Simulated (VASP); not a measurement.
# Li7Bi (Fm-3m) in VASP: single point with PBE

Aim: the single point of Li7Bi with PBE.

Everything below comes from runs of VASP 6.6.1. Logs are shortened: lines on timing, memory, paths and dates and some standing lists are left out, and cuts for length are marked.

## (1) The cell of the first run

Symmetry: Fm-3m, No. 225, cubic system. The conventional cell has a = 8.606 Å, b = 8.606 Å, c = 8.606 Å, α = 90.00°, β = 90.00°, γ = 90.00°. Li (site symmetry mmm) has 10 Li at 3.04 Å and 2 Bi at 3.04 Å within 4.0 Å. Li (site symmetry m-3m) has 12 Li at 3.04 Å within 4.0 Å. Bi (site symmetry m-3m) has 12 Li at 3.04 Å within 4.0 Å.

The cell was generated, and may not be a known phase.

## (2) Single point, PBE

INCAR

```
  PREC = Accurate
  ENCUT = 750
  EDIFF = 1E-6
  ISMEAR = 0
  SIGMA = 0.1
  LREAL = F
  LASPH = T
  NELM = 120
  ALGO = Normal
  ISIF = 2
  LWAVE = F
  LCHARG = F
  GGA = PE
  NBANDS = 28
  GGA_COMPAT = F
```

KPOINTS

```
regular mesh
0
Gamma
  4 4 4
```

POSCAR

```
Li7Bi
1.0
    0.0000000000      4.3027546000      4.3027546000
    4.3027546000      0.0000000000      4.3027546000
    4.3027546000      4.3027546000      0.0000000000
Li Bi
7 1
Direct
    0.5000000000      0.0000000000      0.0000000000
    0.0000000000      0.5000000000      0.5000000000
    0.0000000000      0.5000000000      0.0000000000
    0.5000000000      0.0000000000      0.5000000000
    0.0000000000      0.0000000000      0.5000000000
    0.5000000000      0.5000000000      0.0000000000
    0.5000000000      0.5000000000      0.5000000000
    0.0000000000      0.0000000000      0.0000000000
```

Potentials or basis: VASP PAW PBE potentials, release 64 (Li_sv, Bi_d).

Command:

```bash
$ cat potpaw_PBE.64/Li_sv/POTCAR potpaw_PBE.64/Bi_d/POTCAR > POTCAR
$ mpirun -np 1 vasp_std > vasp.out
```

OUTCAR:

```text
PREC = Accurate
   ENCUT = 750
   EDIFF = 1E-6
   ISMEAR = 0
   LREAL = F
   LASPH = T
   NELM = 120
   ISIF = 2
   GGA = PE

 ion  position               nearest neighbor table
   1  0.500  0.000  0.000-   8 3.04   8 3.04
   2  0.000  0.500  0.500-   8 3.04   8 3.04
   3  0.000  0.500  0.000-   8 3.04   8 3.04
   4  0.500  0.000  0.500-   8 3.04   8 3.04
   5  0.000  0.000  0.500-   8 3.04   8 3.04
   6  0.500  0.500  0.000-   8 3.04   8 3.04
   7  0.500  0.500  0.500-
   8  0.000  0.000  0.000-   1 3.04   3 3.04   5 3.04   2 3.04   4 3.04   5 3.04   2 3.04   3 3.04
                             6 3.04   1 3.04   4 3.04   6 3.04

  LATTYP: Found a face centered cubic cell.
 ALAT       =     8.6055092000

  Lattice vectors:

 A1 = (   0.0000000000,   4.3027546000,   4.3027546000)
 A2 = (   4.3027546000,   0.0000000000,   4.3027546000)
 A3 = (   4.3027546000,   4.3027546000,   0.0000000000)

Analysis of symmetry for initial positions (statically):
=====================================================================
 Subroutine PRICEL returns:
 Original cell was already a primitive cell.

 Routine SETGRP: Setting up the symmetry group for a
 face centered cubic supercell.

 Subroutine GETGRP returns: Found 48 space group operations
 (whereof 48 operations were pure point group operations)
 out of a pool of 48 trial point group operations.

The static configuration has the point symmetry O_h .

Analysis of symmetry for dynamics (positions and initial velocities):
=====================================================================
 Subroutine PRICEL returns:
 Original cell was already a primitive cell.

 Routine SETGRP: Setting up the symmetry group for a
 face centered cubic supercell.

 Subroutine GETGRP returns: Found 48 space group operations
 (whereof 48 operations were pure point group operations)
 out of a pool of 48 trial point group operations.

The dynamic configuration has the point symmetry O_h .

 Subroutine INISYM returns: Found 48 space group operations
 (whereof 48 operations are pure point group operations),
 and found     1 'primitive' translations

----------------------------------------------------------------------------------------

                                     Primitive cell

  volume of cell :     159.3198

  direct lattice vectors                    reciprocal lattice vectors
     0.000000000  4.302754600  4.302754600    -0.116204629  0.116204629  0.116204629
     4.302754600  0.000000000  4.302754600     0.116204629 -0.116204629  0.116204629
     4.302754600  4.302754600  0.000000000     0.116204629  0.116204629 -0.116204629

  length of vectors
     6.085013911  6.085013911  6.085013911     0.201272321  0.201272321  0.201272321

  position of ions in fractional coordinates (direct lattice)
     0.500000000  0.000000000  0.000000000
     0.000000000  0.500000000  0.500000000
     0.000000000  0.500000000  0.000000000
     0.500000000  0.000000000  0.500000000
     0.000000000  0.000000000  0.500000000
     0.500000000  0.500000000  0.000000000
     0.500000000  0.500000000  0.500000000
     0.000000000  0.000000000  0.000000000

  ion indices of the primitive-cell ions
   primitive index   ion index
                 1           1
                 2           2
                 3           3
                 4           4
                 5           5
                 6           6
                 7           7
                 8           8

----------------------------------------------------------------------------------------

 KPOINTS: regular mesh

Automatic generation of k-mesh.
 Grid dimensions read from file:
 generate k-points for:    4    4    4

 Generating k-lattice:

  Cartesian coordinates                     Fractional coordinates (reciprocal lattice)
    -0.029051157  0.029051157  0.029051157     0.250000000  0.000000000  0.000000000
     0.029051157 -0.029051157  0.029051157     0.000000000  0.250000000  0.000000000
     0.029051157  0.029051157 -0.029051157     0.000000000  0.000000000  0.250000000

  Length of vectors
     0.050318080  0.050318080  0.050318080

  Shift w.r.t. Gamma in fractional coordinates (k-lattice)
     0.000000000  0.000000000  0.000000000

 Subroutine IBZKPT returns following result:
 ===========================================

 Found      8 irreducible k-points:

 Following reciprocal coordinates:
            Coordinates               Weight
  0.000000  0.000000  0.000000      1.000000
  0.250000  0.000000  0.000000      8.000000
  0.500000  0.000000  0.000000      4.000000
  0.250000  0.250000  0.000000      6.000000
  0.500000  0.250000  0.000000     24.000000
 -0.250000  0.250000  0.000000     12.000000
  0.500000  0.500000  0.000000      3.000000
 -0.250000  0.500000  0.250000      6.000000
   k-points           NKPTS =      8   k-points in BZ     NKDIM =      8   number of bands    NBANDS=     28
   number of dos      NEDOS =    301   number of ions     NIONS =      8
   total plane-waves  NPLWV = 157464
   dimension x,y,z NGX =    54 NGY =   54 NGZ =   54
   dimension x,y,z NGXF=   108 NGYF=  108 NGZF=  108
   ions per type =               7   1
   NGX,Y,Z   is equivalent  to a cutoff of  14.75, 14.75, 14.75 a.u.
   NGXF,Y,Z  is equivalent  to a cutoff of  29.51, 29.51, 29.51 a.u.
 SYSTEM =  unknown system
   PREC   = accura    normal or accurate (medium, high low for compatibility)
   ISTART =      0    job   : 0-new  1-cont  2-samecut
   ICHARG =      2    charge: 1-file 2-atom 10-const
   ISPIN  =      1    spin polarized calculation?
   LNONCOLLINEAR =      F non collinear calculations
   LSORBIT =      F    spin-orbit coupling
   LASPH  =      T    aspherical Exc in radial PAW
   ENCUT  =  750.0 eV  55.12 Ry    7.42 a.u.  13.59 13.59 13.59*2*pi/ulx,y,z
   NELM   =    120;   NELMIN=  2; NELMDL= -5     # of ELM steps
   EDIFF  = 0.1E-05   stopping-criterion for ELM
   LREAL  =      F    real-space projection
   EDIFFG = 0.1E-04   stopping-criterion for IOM
   NSW    =      0    number of steps for IOM
   IBRION =     -1    ionic relax: 0-MD 1-quasi-New 2-CG
   NFREE  =      0    steps in history (QN), initial steepest desc. (CG)
   ISIF   =      2    stress and relaxation
   ISYM   =      2    0-nonsym 1-usesym 2-fastsym
   POTIM  = 0.5000    time-step for ionic-motion
   TEBEG  =    0.0;   TEEND  =   0.0 temperature during run
   PSTRESS=    0.0 pullay stress
   NELECT =      36.0000    total number of electrons
   NUPDOWN=      -1.0000    fix difference up-down
   EMIN   =  10.00;   EMAX   =-10.00  energy-range for DOS
   EFERMI =   0.00;   METHOD = LEGACY
   ISMEAR =     0;   SIGMA  =   0.10  broadening in eV -4-tet -1-fermi 0-gaus
   EFERMI_NEDOS =   21; number of points for ismear=-14 and -15
   IALGO  =     38    algorithm
   IMIX   =      4    mixing-type and parameters
     AMIX     =   0.40;   BMIX     =  1.00
     AMIX_MAG =   1.60;   BMIX_MAG =  1.00
  volume/ion in A,a.u.               =      19.91       134.39
  Fermi-wavevector in a.u.,A,eV,Ry     =   0.997131  1.884305 13.527880  0.994271
  Thomas-Fermi vector in A             =   2.129267
   LORBIT       =      0    0 simple, 1 ext, 2 COOP (PROOUT), +10 PAW based schemes
   GGA     = PE    functional components
   LHFCALC =     F    Hartree Fock is set to
   AEXX    =    0.0000 exact exchange contribution
   IVDW    =     0    specifies the selected vdW correction
   LEPSILON=     F    determine dielectric tensor
   LRPA    =     F    only Hartree local field effects (RPA)
 non-spin polarized calculation
 Gauss-broadening in eV      SIGMA  =   0.10
  energy-cutoff  :      750.00
  volume of cell :      159.32
 maximum number of plane-waves:      7456
   NGX = 27   NGY = 27   NGZ = 27

 number of electron      36.0000009 magnetization

 Free energy of the ion-electron system (eV)
  ---------------------------------------------------
  ext. energy  EPLUGINS =         0.00000000
  ---------------------------------------------------
  free energy    TOTEN  =       -18.57614605 eV

  energy without entropy =      -18.55079439  energy(sigma->0) =      -18.56347022

 E-fermi :   2.4475     XC(G=0):  -7.8398

 val. band max:        2.4265379898   @ k =  -0.2500   0.2500   0.0000
 cond. band min:       2.5422830092   @ k =   0.5000   0.0000   0.0000
 fundamental gap:      0.1157450194
 Fermi energy:         2.4474620881

 k-point     1 :       0.0000    0.0000    0.0000
  band No.  band energies     occupation
      1     -44.6002      2.00000
      2     -44.2068      2.00000
      3     -44.1938      2.00000
      4     -44.1938      2.00000
      5     -44.1938      2.00000
      6     -44.1876      2.00000
[... 20 lines left out ...]
     27       6.5264      0.00000
     28       9.4930      0.00000

 k-point     2 :       0.2500    0.0000    0.0000
  band No.  band energies     occupation
      1     -44.6002      2.00000
      2     -44.2049      2.00000
      3     -44.1957      2.00000
      4     -44.1929      2.00000
      5     -44.1929      2.00000
      6     -44.1885      2.00000
[... 20 lines left out ...]
     27       7.1621      0.00000
     28       7.7524      0.00000

 k-point     3 :       0.5000    0.0000    0.0000
  band No.  band energies     occupation
      1     -44.6001      2.00000
      2     -44.2004      2.00000
      3     -44.2003      2.00000
      4     -44.1907      2.00000
      5     -44.1907      2.00000
      6     -44.1907      2.00000
[... 20 lines left out ...]
     27       8.1760      0.00000
     28       9.4859      0.00000

 k-point     4 :       0.2500    0.2500    0.0000
  band No.  band energies     occupation
      1     -44.6002      2.00000
      2     -44.2043      2.00000
      3     -44.1939      2.00000
      4     -44.1938      2.00000
      5     -44.1938      2.00000
      6     -44.1900      2.00000
[... 20 lines left out ...]
     27       7.4352      0.00000
     28       7.4352      0.00000

 k-point     5 :       0.5000    0.2500    0.0000
  band No.  band energies     occupation
      1     -44.6001      2.00000
      2     -44.2009      2.00000
      3     -44.1976      2.00000
      4     -44.1930      2.00000
      5     -44.1924      2.00000
      6     -44.1911      2.00000
[... 20 lines left out ...]
     27       7.7496      0.00000
     28       8.1231      0.00000

 k-point     6 :      -0.2500    0.2500    0.0000
  band No.  band energies     occupation
      1     -44.6001      2.00000
      2     -44.2022      2.00000
      3     -44.1971      2.00000
      4     -44.1939      2.00000
      5     -44.1907      2.00000
      6     -44.1907      2.00000
[... 20 lines left out ...]
     27       7.8637      0.00000
     28       8.3037      0.00000

 k-point     7 :       0.5000    0.5000    0.0000
  band No.  band energies     occupation
      1     -44.6001      2.00000
      2     -44.2004      2.00000
      3     -44.1939      2.00000
      4     -44.1939      2.00000
      5     -44.1939      2.00000
      6     -44.1939      2.00000
[... 20 lines left out ...]
     27       7.4233      0.00000
     28       7.4234      0.00000

 k-point     8 :      -0.2500    0.5000    0.2500
  band No.  band energies     occupation
      1     -44.6001      2.00000
      2     -44.1985      2.00000
      3     -44.1985      2.00000
      4     -44.1939      2.00000
      5     -44.1939      2.00000
      6     -44.1894      2.00000
[... 20 lines left out ...]
     27       8.2131      0.00000
     28       8.2390      0.00000

------------------------ aborting loop because EDIFF is reached ----------------------------------------

  FORCE on cell =-STRESS in cart. coord.  units (eV):
  Direction    XX          YY          ZZ          XY          YZ          ZX
  --------------------------------------------------------------------------------------
  -------------------------------------------------------------------------------------
  Total        0.1177645      0.1177645      0.1177645      0.0000000     -0.0000000      0.0000000
  in kB        1.1842826      1.1842826      1.1842826      0.0000000     -0.0000000      0.0000000
  external PRESSURE =       1.1842826 kB  Pullay stress =       0.0000000 kB

 VOLUME and BASIS-vectors are now :
 -----------------------------------------------------------------------------
  energy-cutoff  :      750.00
  volume of cell :      159.32
      direct lattice vectors                 reciprocal lattice vectors
     0.000000000  4.302754600  4.302754600    -0.116204629  0.116204629  0.116204629
     4.302754600  0.000000000  4.302754600     0.116204629 -0.116204629  0.116204629
     4.302754600  4.302754600  0.000000000     0.116204629  0.116204629 -0.116204629

 POSITION                                       TOTAL-FORCE (eV/Angst)
 -----------------------------------------------------------------------------------
      0.00000      2.15138      2.15138        -0.000000      0.000000     -0.000000
      4.30275      2.15138      2.15138         0.000000      0.000000      0.000000
      2.15138      0.00000      2.15138         0.000000      0.000000     -0.000000
      2.15138      4.30275      2.15138         0.000000      0.000000      0.000000
      2.15138      2.15138      0.00000         0.000000      0.000000      0.000000
      2.15138      2.15138      4.30275        -0.000000     -0.000000      0.000000
      4.30275      4.30275      4.30275         0.000000      0.000000      0.000000
      0.00000      0.00000      0.00000         0.000000      0.000000      0.000000
 -----------------------------------------------------------------------------------
    total drift:                               -0.000000      0.000000      0.000000

  FREE ENERGIE OF THE ION-ELECTRON SYSTEM (eV)
  ---------------------------------------------------
  free  energy   TOTEN  =       -18.5761460520 eV

  energy  without entropy=      -18.5507943916  energy(sigma->0) =      -18.56347022
```

Run time: 95 s. Hardware: 1 thread of Intel Xeon (Emerald Rapids), shared host; peak memory 0.37 GiB.

Results:

```yaml
Free_energy: -18.5761 eV
Pressure: 0.1 GPa
Band_gap_on_the_k_mesh: zero (bands 18 and 19 overlap by 0.38 eV)
```

Caveat: spin-orbit coupling is left out, which moves the levels of the heavy elements.

The gap in the log of VASP goes by the Fermi energy; the results here count the filled bands.